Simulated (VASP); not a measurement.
# Te2W in VASP: single point with PBEsol+D3(BJ)

Aim: the single point of Te2W with PBEsol+D3(BJ).

Everything below comes from runs of VASP 6.6.1. Logs are shortened: lines on timing, memory, paths and dates and some standing lists are left out, and cuts for length are marked.

## Step 1: The cell of the first run

The cell holds a slab with vacuum, 3 atoms: a = 3.355 Å, b = 3.355 Å, c = 21.840 Å, α = 90.00°, β = 90.00°, γ = 120.00°.

## Step 2: Single point, PBEsol+D3(BJ)

INCAR reads:

```
SYSTEM = Te2W
PREC     = Accurate       ! precision mode
ENCUT    = 400            ! plane-wave cutoff, eV
EDIFF    = 1E-6           ! SCF threshold, eV
ISMEAR   = 0              ! smearing method
SIGMA    = 0.04           ! smearing width, eV
LREAL    = .FALSE.        ! projectors in reciprocal space
LASPH    = .TRUE.         ! aspherical terms in the spheres
NELM     = 120            ! most SCF steps
ALGO     = Normal         ! electronic algorithm
ISIF     = 2              ! what is computed and relaxed
LWAVE    = .FALSE.        ! write WAVECAR
LCHARG   = .FALSE.        ! write CHGCAR
LDIPOL   = .TRUE.       
IDIPOL   = 3            
DIPOL    = 0.5 0.5 0.424
GGA      = PS             ! functional
IVDW     = 12             ! dispersion correction
NBANDS   = 20             ! bands
GGA_COMPAT= .FALSE.      
NELMDL   = -8
```

KPOINTS reads:

```
Automatic mesh
0
G
  12 12 1
  0 0 0
```

POSCAR reads:

```
Te2W
1.0
    3.3554742305      0.0000000000      0.0000000000
   -1.6777371152      2.9059259253      0.0000000000
    0.0000000000      0.0000000000     21.8400000000
Te W
2 1
Direct
    0.6666666667      0.3333333333      0.3390147837
    0.6666666667      0.3333333333      0.5096688364
    0.3333333333      0.6666666667      0.4243127163
```

Potentials or basis: VASP PAW PBE potentials, release 64 (Te, W_sv).

Started as:

```console
> cat potpaw_PBE.64/Te/POTCAR potpaw_PBE.64/W_sv/POTCAR > POTCAR
> mpirun -np 1 vasp_std > vasp.out
```

OUTCAR:

```text
SYSTEM = Te2W
   PREC = Accurate
   ENCUT = 400
   EDIFF = 1E-6
   ISMEAR = 0
   LREAL = .FALSE.
   LASPH = .TRUE.
   NELM = 120
   ISIF = 2
   GGA = PS
   IVDW = 12
   NELMDL = -8
 IVDW          = 12

 ion  position               nearest neighbor table
   1  0.667  0.333  0.339-   3 2.69   3 2.69   3 2.69
   2  0.667  0.333  0.510-   3 2.69   3 2.69   3 2.69
   3  0.333  0.667  0.424-   1 2.69   1 2.69   1 2.69   2 2.69   2 2.69   2 2.69

  LATTYP: Found a hexagonal cell.
 ALAT       =     3.3554742305
 C/A-ratio  =     6.5087670176

  Lattice vectors:

 A1 = (   3.3554742305,   0.0000000000,   0.0000000000)
 A2 = (  -1.6777371152,   2.9059259253,   0.0000000000)
 A3 = (   0.0000000000,   0.0000000000,  21.8400000000)

Analysis of symmetry for initial positions (statically):
=====================================================================
 Subroutine PRICEL returns:
 Original cell was already a primitive cell.

 Routine SETGRP: Setting up the symmetry group for a
 hexagonal supercell.

 Subroutine GETGRP returns: Found  6 space group operations
 (whereof  6 operations were pure point group operations)
 out of a pool of 24 trial point group operations.

The static configuration has the point symmetry C_3v.

Analysis of symmetry for dynamics (positions and initial velocities):
=====================================================================
 Subroutine PRICEL returns:
 Original cell was already a primitive cell.

 Routine SETGRP: Setting up the symmetry group for a
 hexagonal supercell.

 Subroutine GETGRP returns: Found  6 space group operations
 (whereof  6 operations were pure point group operations)
 out of a pool of 24 trial point group operations.

The dynamic configuration has the point symmetry C_3v.

 Subroutine INISYM returns: Found  6 space group operations
 (whereof  6 operations are pure point group operations),
 and found     1 'primitive' translations

----------------------------------------------------------------------------------------

                                     Primitive cell

  volume of cell :     212.9566

  direct lattice vectors                    reciprocal lattice vectors
     3.355474231  0.000000000  0.000000000     0.298020468  0.172062197  0.000000000
    -1.677737115  2.905925925  0.000000000     0.000000000  0.344124395  0.000000000
     0.000000000  0.000000000 21.840000000     0.000000000  0.000000000  0.045787546

  length of vectors
     3.355474231  3.355474230 21.840000000     0.344124395  0.344124395  0.045787546

  position of ions in fractional coordinates (direct lattice)
     0.666666667  0.333333333  0.339014784
     0.666666667  0.333333333  0.509668836
     0.333333333  0.666666667  0.424312716

  ion indices of the primitive-cell ions
   primitive index   ion index
                 1           1
                 2           2
                 3           3

----------------------------------------------------------------------------------------

 KPOINTS: Automatic mesh

Automatic generation of k-mesh.
 Grid dimensions read from file:
 generate k-points for:   12   12    1

 Generating k-lattice:

  Cartesian coordinates                     Fractional coordinates (reciprocal lattice)
     0.024835039  0.014338516  0.000000000     0.083333333 -0.000000000  0.000000000
     0.000000000  0.028677033  0.000000000     0.000000000  0.083333333  0.000000000
     0.000000000  0.000000000  0.045787546     0.000000000  0.000000000  1.000000000

  Length of vectors
     0.028677033  0.028677033  0.045787546

  Shift w.r.t. Gamma in fractional coordinates (k-lattice)
     0.000000000  0.000000000  0.000000000

 Subroutine IBZKPT returns following result:
 ===========================================

 Found     19 irreducible k-points:

 Following reciprocal coordinates:
            Coordinates               Weight
  0.000000  0.000000  0.000000      1.000000
  0.083333 -0.000000  0.000000      6.000000
  0.166667 -0.000000  0.000000      6.000000
  0.250000  0.000000  0.000000      6.000000
  0.333333 -0.000000  0.000000      6.000000
  0.416667 -0.000000  0.000000      6.000000
[... 11 lines left out ...]
  0.333333  0.250000  0.000000     12.000000
  0.333333  0.333333  0.000000      2.000000
   k-points           NKPTS =     19   k-points in BZ     NKDIM =     19   number of bands    NBANDS=     20
   number of dos      NEDOS =    301   number of ions     NIONS =      3
   total plane-waves  NPLWV =  82944
   dimension x,y,z NGX =    24 NGY =   24 NGZ =  144
   dimension x,y,z NGXF=    48 NGYF=   48 NGZF=  288
   ions per type =               2   1
   NGX,Y,Z   is equivalent  to a cutoff of  11.89, 11.89, 10.96 a.u.
   NGXF,Y,Z  is equivalent  to a cutoff of  23.78, 23.78, 21.92 a.u.
 SYSTEM =  Te2W
   PREC   = accura    normal or accurate (medium, high low for compatibility)
   ISTART =      0    job   : 0-new  1-cont  2-samecut
   ICHARG =      2    charge: 1-file 2-atom 10-const
   ISPIN  =      1    spin polarized calculation?
   LNONCOLLINEAR =      F non collinear calculations
   LSORBIT =      F    spin-orbit coupling
   LASPH  =      T    aspherical Exc in radial PAW
   ENCUT  =  400.0 eV  29.40 Ry    5.42 a.u.   5.47  5.47 35.62*2*pi/ulx,y,z
   NELM   =    120;   NELMIN=  2; NELMDL= -8     # of ELM steps
   EDIFF  = 0.1E-05   stopping-criterion for ELM
   LREAL  =      F    real-space projection
   EDIFFG = 0.1E-04   stopping-criterion for IOM
   NSW    =      0    number of steps for IOM
   IBRION =     -1    ionic relax: 0-MD 1-quasi-New 2-CG
   NFREE  =      0    steps in history (QN), initial steepest desc. (CG)
   ISIF   =      2    stress and relaxation
   ISYM   =      2    0-nonsym 1-usesym 2-fastsym
   POTIM  = 0.5000    time-step for ionic-motion
   TEBEG  =    0.0;   TEEND  =   0.0 temperature during run
   PSTRESS=    0.0 pullay stress
   NELECT =      26.0000    total number of electrons
   NUPDOWN=      -1.0000    fix difference up-down
   EMIN   =  10.00;   EMAX   =-10.00  energy-range for DOS
   EFERMI =   0.00;   METHOD = LEGACY
   ISMEAR =     0;   SIGMA  =   0.04  broadening in eV -4-tet -1-fermi 0-gaus
   EFERMI_NEDOS =   21; number of points for ismear=-14 and -15
   IALGO  =     38    algorithm
   IMIX   =      4    mixing-type and parameters
     AMIX     =   0.40;   BMIX     =  1.00
     AMIX_MAG =   1.60;   BMIX_MAG =  1.00
  volume/ion in A,a.u.               =      70.99       479.03
  Fermi-wavevector in a.u.,A,eV,Ry     =   0.812149  1.534739  8.974207  0.659586
  Thomas-Fermi vector in A             =   1.921638
   LORBIT       =      0    0 simple, 1 ext, 2 COOP (PROOUT), +10 PAW based schemes
   GGA     = PS    functional components
   LHFCALC =     F    Hartree Fock is set to
   AEXX    =    0.0000 exact exchange contribution
   IVDW    =    12    specifies the selected vdW correction
   LEPSILON=     F    determine dielectric tensor
   LRPA    =     F    only Hartree local field effects (RPA)
 non-spin polarized calculation
 Gauss-broadening in eV      SIGMA  =   0.04
  energy-cutoff  :      400.00
  volume of cell :      212.96
 maximum number of plane-waves:      3959
 NGX is ok and might be reduce to    24
   NGX = 11   NGY = 11   NGZ = 71

 dipolmoment           0.000000      0.000000      0.000089 electrons x Angstroem

 number of electron      26.0000000 magnetization

 dipolmoment           0.000000      0.000000     -0.000085 electrons x Angstroem

 Free energy of the ion-electron system (eV)
  ---------------------------------------------------
  ext. energy  EPLUGINS =         0.00000000
  ---------------------------------------------------
  free energy    TOTEN  =       -20.90213462 eV

  energy without entropy =      -20.90213462  energy(sigma->0) =      -20.90213462

 E-fermi :  -0.0792     XC(G=0):  -4.0966

 val. band max:       -0.2557924132   @ k =   0.5000   0.0000   0.0000
 cond. band min:       0.9380361868   @ k =   0.1667   0.1667   0.0000
 fundamental gap:      1.1938286001
 Fermi energy:        -0.0791656409

 k-point     1 :       0.0000    0.0000    0.0000
  band No.  band energies     occupation
      1     -73.9299      2.00000
      2     -38.2730      2.00000
      3     -38.0609      2.00000
      4     -38.0609      2.00000
      5     -13.9418      2.00000
      6     -12.8177      2.00000
[... 12 lines left out ...]
     19       3.9799      0.00000
     20       4.6301      0.00000

 k-point     2 :       0.0833   -0.0000    0.0000
  band No.  band energies     occupation
      1     -73.9294      2.00000
      2     -38.2704      2.00000
      3     -38.0735      2.00000
      4     -38.0639      2.00000
      5     -13.8188      2.00000
      6     -12.7322      2.00000
[... 12 lines left out ...]
     19       4.1206      0.00000
     20       4.7768      0.00000

 k-point     3 :       0.1667   -0.0000    0.0000
  band No.  band energies     occupation
      1     -73.9280      2.00000
      2     -38.2635      2.00000
      3     -38.1079      2.00000
      4     -38.0720      2.00000
      5     -13.4586      2.00000
      6     -12.4817      2.00000
[... 12 lines left out ...]
     19       4.5175      0.00000
     20       5.1187      0.00000

 k-point     4 :       0.2500    0.0000    0.0000
  band No.  band energies     occupation
      1     -73.9260      2.00000
      2     -38.2541      2.00000
      3     -38.1545      2.00000
      4     -38.0831      2.00000
      5     -12.8899      2.00000
      6     -12.0885      2.00000
[... 314 lines left out ...]
 k-point    18 :       0.3333    0.2500    0.0000
  band No.  band energies     occupation
      1     -73.9214      2.00000
      2     -38.2317      2.00000
      3     -38.2143      2.00000
      4     -38.1590      2.00000
      5     -10.8224      2.00000
      6     -10.7261      2.00000
[... 12 lines left out ...]
     19       5.6960      0.00000
     20       6.7592      0.00000

 k-point    19 :       0.3333    0.3333    0.0000
  band No.  band energies     occupation
      1     -73.9212      2.00000
      2     -38.2304      2.00000
      3     -38.1990      2.00000
      4     -38.1821      2.00000
      5     -10.6581      2.00000
      6     -10.6187      2.00000
[... 12 lines left out ...]
     19       5.1763      0.00000
     20       6.7435      0.00000

------------------------ aborting loop because EDIFF is reached ----------------------------------------

 vacuum level on the upper side and lower side of the slab       (xc-potential included)        -0.007        -0.005

 Edisp (eV)   -1.14005

 E8    (eV) :    -0.8204

  FORCE on cell =-STRESS in cart. coord.  units (eV):
  Direction    XX          YY          ZZ          XY          YZ          ZX
  --------------------------------------------------------------------------------------
  -------------------------------------------------------------------------------------
  Total       2.34481     2.34481     0.17064     0.00000    -0.00000    -0.00000
  in kB      17.64117    17.64117     1.28381     0.00000    -0.00000    -0.00000
  external pressure =       12.19 kB  Pullay stress =        0.00 kB

 VOLUME and BASIS-vectors are now :
 -----------------------------------------------------------------------------
  energy-cutoff  :      400.00
  volume of cell :      212.96
      direct lattice vectors                 reciprocal lattice vectors
     3.355474231  0.000000000  0.000000000     0.298020468  0.172062197  0.000000000
    -1.677737115  2.905925925  0.000000000     0.000000000  0.344124395  0.000000000
     0.000000000  0.000000000 21.840000000     0.000000000  0.000000000  0.045787546

 POSITION                                       TOTAL-FORCE (eV/Angst)
 -----------------------------------------------------------------------------------
      1.67774      0.96864      7.40408         0.000000     -0.000000     -0.061604
      1.67774      0.96864     11.13117        -0.000000      0.000000      0.045292
     -0.00000      1.93728      9.26699        -0.000000      0.000000      0.016312
 -----------------------------------------------------------------------------------
    total drift:                                0.000000     -0.000000      0.000276

  FREE ENERGIE OF THE ION-ELECTRON SYSTEM (eV)
  ---------------------------------------------------
  free  energy   TOTEN  =       -22.0421802509 eV

  energy  without entropy=      -22.0421802509  energy(sigma->0) =      -22.04218025

 vacuum level on the upper side and lower side of the slab         4.293         4.297
```

Wall time 2.2 min (1 thread of Intel Xeon 8481C, shared host); peak memory 0.29 GiB.

Results:

* Free energy: -22.0422 eV
* Largest force: 0.062 eV/Å
* Band gap on the k mesh: 1.19 eV (least direct gap 1.59 eV)
* Dispersion energy per atom: -0.380 eV

Forces in eV/Å, atoms in the order of the input:
```
Te   0.000  0.000 -0.062
Te   0.000  0.000  0.045
W    0.000  0.000  0.016
```

Levels at points of the mesh, in eV from the valence-band top:
| k point | band 10 | band 11 | band 12 | band 13 | band 14 | band 15 | band 16 | band 17 |
| --- | --- | --- | --- | --- | --- | --- | --- | --- |
| (0.00, 0.00, 0.00) | -1.51 | -1.09 | -0.50 | -0.50 | 3.80 | 3.80 | 3.93 | 4.06 |
| (0.50, 0.00, 0.00) | -2.31 | -2.19 | -1.13 | 0.00 | 2.08 | 2.39 | 3.50 | 3.61 |

Caveat: the PAW data sets were made with another functional, which shifts forces and pressure a little; spin-orbit coupling is left out, which moves the levels of the heavy elements.
